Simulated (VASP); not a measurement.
# TaBi (Fm-3m) in VASP: a series of runs, part 2 of 2

VASP 6.6.1. The steps go on from the part before.

### 3 Single point, PBE

Input file INCAR:

```
SYSTEM = TaBi
ALGO = Normal
EDIFF = 1E-6
ENCUT = 500
GGA = PE
GGA_COMPAT = .FALSE.
ISIF = 2
ISMEAR = -1
LASPH = .TRUE.
LCHARG = .FALSE.
LREAL = .FALSE.
LWAVE = .FALSE.
NBANDS = 20
NELM = 120
PREC = Accurate
SIGMA = 0.05
```

Input file KPOINTS:

```
k-points
0
G
  5 5 5
  0 0 0
```

Input file POSCAR:

```
TaBi
1.0
    0.0000000000      2.9443640000      2.9443640000
    2.9443640000      0.0000000000      2.9443640000
    2.9443640000      2.9443640000      0.0000000000
Bi Ta
1 1
Direct
    0.0000000000      0.0000000000      0.0000000000
    0.5000000000      0.5000000000      0.5000000000
```

Potentials or basis: VASP PAW PBE potentials, release 64 (Bi_d, Ta_pv).

The run is started by

```console
cat potpaw_PBE.64/Bi_d/POTCAR potpaw_PBE.64/Ta_pv/POTCAR > POTCAR
mpirun -np 1 vasp_std > vasp.out
```

OUTCAR:

```text
SYSTEM = TaBi
   EDIFF = 1E-6
   ENCUT = 500
   GGA = PE
   ISIF = 2
   ISMEAR = -1
   LASPH = .TRUE.
   LREAL = .FALSE.
   NELM = 120
   PREC = Accurate

 ion  position               nearest neighbor table
   1  0.000  0.000  0.000-   2 2.94   2 2.94   2 2.94   2 2.94   2 2.94   2 2.94
   2  0.500  0.500  0.500-   1 2.94   1 2.94   1 2.94   1 2.94   1 2.94   1 2.94

  LATTYP: Found a face centered cubic cell.
 ALAT       =     5.8887280000

  Lattice vectors:

 A1 = (   0.0000000000,   2.9443640000,   2.9443640000)
 A2 = (   2.9443640000,   0.0000000000,   2.9443640000)
 A3 = (   2.9443640000,   2.9443640000,   0.0000000000)

Analysis of symmetry for initial positions (statically):
=====================================================================
 Subroutine PRICEL returns:
 Original cell was already a primitive cell.

 Routine SETGRP: Setting up the symmetry group for a
 face centered cubic supercell.

 Subroutine GETGRP returns: Found 48 space group operations
 (whereof 48 operations were pure point group operations)
 out of a pool of 48 trial point group operations.
[... 143 lines left out ...]
  ---------------------------------------------------
  free energy    TOTEN  =       -13.44071940 eV

  energy without entropy =      -13.40785455  energy(sigma->0) =      -13.42428698

 E-fermi :   7.3324     XC(G=0): -10.9809

 val. band max:        7.3155096014   @ k =  -0.4000   0.2000   0.0000
 cond. band min:       7.4768985034   @ k =  -0.4000   0.4000   0.2000
 fundamental gap:      0.1613889020
 Fermi energy:         7.3323505781

 k-point     1 :       0.0000    0.0000    0.0000
  band No.  band energies     occupation
      1     -28.2331      2.00000
      2     -28.2331      2.00000
      3     -28.2331      2.00000
      4     -15.7124      2.00000
      5     -15.7124      2.00000
      6     -15.6282      2.00000
[... 219 lines left out ...]
     19      14.6620      0.00000
     20      15.5311      0.00000

------------------------ aborting loop because EDIFF is reached ----------------------------------------

  FORCE on cell =-STRESS in cart. coord.  units (eV):
  Direction    XX          YY          ZZ          XY          YZ          ZX
  --------------------------------------------------------------------------------------
  -------------------------------------------------------------------------------------
  Total       -0.8512846     -0.8512846     -0.8512846     -0.0000000      0.0000000     -0.0000000
  in kB      -26.7165798    -26.7165798    -26.7165798     -0.0000000      0.0000000     -0.0000000
  external PRESSURE =     -26.7165798 kB  Pullay stress =       0.0000000 kB

 VOLUME and BASIS-vectors are now :
 -----------------------------------------------------------------------------
  energy-cutoff  :      500.00
  volume of cell :       51.05
      direct lattice vectors                 reciprocal lattice vectors
     0.000000000  2.944364000  2.944364000    -0.169815960  0.169815960  0.169815960
     2.944364000  0.000000000  2.944364000     0.169815960 -0.169815960  0.169815960
     2.944364000  2.944364000  0.000000000     0.169815960  0.169815960 -0.169815960

 POSITION                                       TOTAL-FORCE (eV/Angst)
 -----------------------------------------------------------------------------------
      0.00000      0.00000      0.00000        -0.000000     -0.000000     -0.000000
      2.94436      2.94436      2.94436         0.000000      0.000000      0.000000
 -----------------------------------------------------------------------------------
    total drift:                               -0.000000      0.000000      0.000000

  FREE ENERGIE OF THE ION-ELECTRON SYSTEM (eV)
  ---------------------------------------------------
  free  energy   TOTEN  =       -13.4407194016 eV

  energy  without entropy=      -13.4078545494  energy(sigma->0) =      -13.42428698
```

OSZICAR:

```text
N       E                     dE             d eps       ncg     rms          rms(c)
DAV:   1     0.240848602355E+03    0.24085E+03   -0.14006E+04   400   0.146E+03
DAV:   2     0.598167733804E+00   -0.24025E+03   -0.23574E+03   420   0.404E+02
DAV:   3    -0.137549214601E+02   -0.14353E+02   -0.13929E+02   456   0.102E+02
DAV:   4    -0.142130223876E+02   -0.45810E+00   -0.45605E+00   472   0.183E+01
DAV:   5    -0.142300656219E+02   -0.17043E-01   -0.17039E-01   512   0.356E+00    0.834E+00
DAV:   6    -0.134611104108E+02    0.76896E+00   -0.21343E+00   464   0.793E+00    0.258E+00
DAV:   7    -0.134442572013E+02    0.16853E-01   -0.11364E-01   468   0.318E+00    0.145E+00
DAV:   8    -0.134410348259E+02    0.32224E-02   -0.24455E-02   528   0.169E+00    0.190E-01
DAV:   9    -0.134406835712E+02    0.35125E-03   -0.28176E-03   468   0.638E-01    0.119E-01
DAV:  10    -0.134407239860E+02   -0.40415E-04   -0.25170E-04   608   0.132E-01    0.230E-02
DAV:  11    -0.134407203122E+02    0.36738E-05   -0.15225E-05   512   0.439E-02    0.917E-03
DAV:  12    -0.134407194016E+02    0.91062E-06   -0.31195E-06   432   0.199E-02
   1 F= -.13440719E+02 E0= -.13424287E+02  d E =-.328649E-01
```

stdout:

```text
POSCAR found type information on POSCAR BiTa
 POSCAR found :  2 types and       2 ions
 scaLAPACK will be used
 LDA part: xc-table for (Slater+PW92), standard interpolation
 POSCAR, INCAR and KPOINTS ok, starting setup
 FFT: planning ... GRIDC
 FFT: planning ... GRID_SOFT
 FFT: planning ... GRID
 WAVECAR not read
 entering main loop
```

Run time: 13 s. Hardware: 1 thread of AMD EPYC 7R43 (Zen 3), shared host; peak memory 0.13 GiB.

What came out:

```yaml
Free_energy: -13.4407 eV
Pressure: -2.7 GPa
Band_gap_on_the_k_mesh: zero (bands 13 and 14 overlap by 0.67 eV)
```

Levels at points of the mesh, in eV from the Fermi level:
```tsv
k point	band 11	band 12	band 13	band 14	band 15	band 16
(0.00, 0.00, 0.00)	-0.91	-0.91	-0.32	-0.32	0.59	0.59
```

Caveat: the k points lie up to 0.37 Å⁻¹ apart, too coarse for converged energies and pressures of a metal; spin-orbit coupling is left out, which moves the levels of the heavy elements.

### 4 Single point, PBE+U

Input file INCAR:

```
ALGO = Normal
EDIFF = 1E-6
ENCUT = 500
GGA = PE
GGA_COMPAT = F
ISIF = 2
ISMEAR = -1
LASPH = T
LCHARG = F
LDAU = T
LDAUJ = 0 0
LDAUL = -1 2
LDAUPRINT = 1
LDAUTYPE = 2
LDAUU = 0 6
LMAXMIX = 4
LREAL = F
LWAVE = F
NBANDS = 20
NELM = 200
PREC = Accurate
SIGMA = 0.0166
```

Input file KPOINTS:

```
k-points
0
Gamma
  5 5 5
```

POSCAR is that of step 3.

The run is started by

```console
cat potpaw_PBE.64/Bi_d/POTCAR potpaw_PBE.64/Ta_pv/POTCAR > POTCAR
mpirun -np 1 vasp_std > vasp.out
```

Run time: 24 s. Hardware: 1 thread of AMD EPYC 7R43 (Zen 3), shared host; peak memory 0.13 GiB.

Results (log left out):

| Property | Result |
| --- | --- |
| Free energy | -8.2491 eV |
| Pressure | 1.9 GPa |
| Band gap on the k mesh | zero (bands 13 and 14 overlap by 0.55 eV) |

Levels at points of the mesh, in eV from the Fermi level:
```tsv
k point	band 9	band 10	band 11	band 12	band 13	band 14	band 15	band 16	band 17	band 18
(0.00, 0.00, 0.00)	-13.31	-0.82	-0.82	-0.82	-0.02	-0.02	0.29	0.29	0.29	1.66
```

Eigenvalues of the final occupation matrices:
| site | spin | trace | eigenvalues |
| --- | --- | --- | --- |
| site 2 d | 1 | 1.03 | 0.19 0.19 0.22 0.22 0.22 |
| site 2 d | 2 | 1.03 | 0.19 0.19 0.22 0.22 0.22 |

Caveat: the k points lie up to 0.37 Å⁻¹ apart, too coarse for converged energies and pressures of a metal; spin-orbit coupling is left out, which moves the levels of the heavy elements; U without spin polarisation on a metal has little footing; the U is typed as a test and isn't derived for this compound.

### 5 The runs side by side

| level | U | smearing | gap on the mesh (eV) | pressure (GPa) |
| --- | --- | --- | --- | --- |
| PBE | - | fermi-dirac 0.0166 eV | none | -2.8 |
| PBE | - | fermi-dirac 0.05 eV | none | -2.7 |
| PBE+U | Ta d U = 6.0 eV | fermi-dirac 0.0166 eV | none | 1.9 |

Alike in all rows: task single point; potentials or basis VASP PAW PBE potentials, release 64 (Bi_d, Ta_pv); no spin polarisation; cell as given; k mesh 5 × 5 × 5; cutoff (eV) 500.

Caveats: all runs use coarse meshes; spin-orbit coupling is left out, which moves the levels of the heavy elements; U without spin polarisation on a metal has little footing (at least some runs); the U is typed as a test and isn't derived for this compound (at least some runs).

Total energies depend on the potentials used, so only differences within one code and one set of settings carry meaning.

The gap in the log of VASP goes by the Fermi energy; the results here count the filled bands.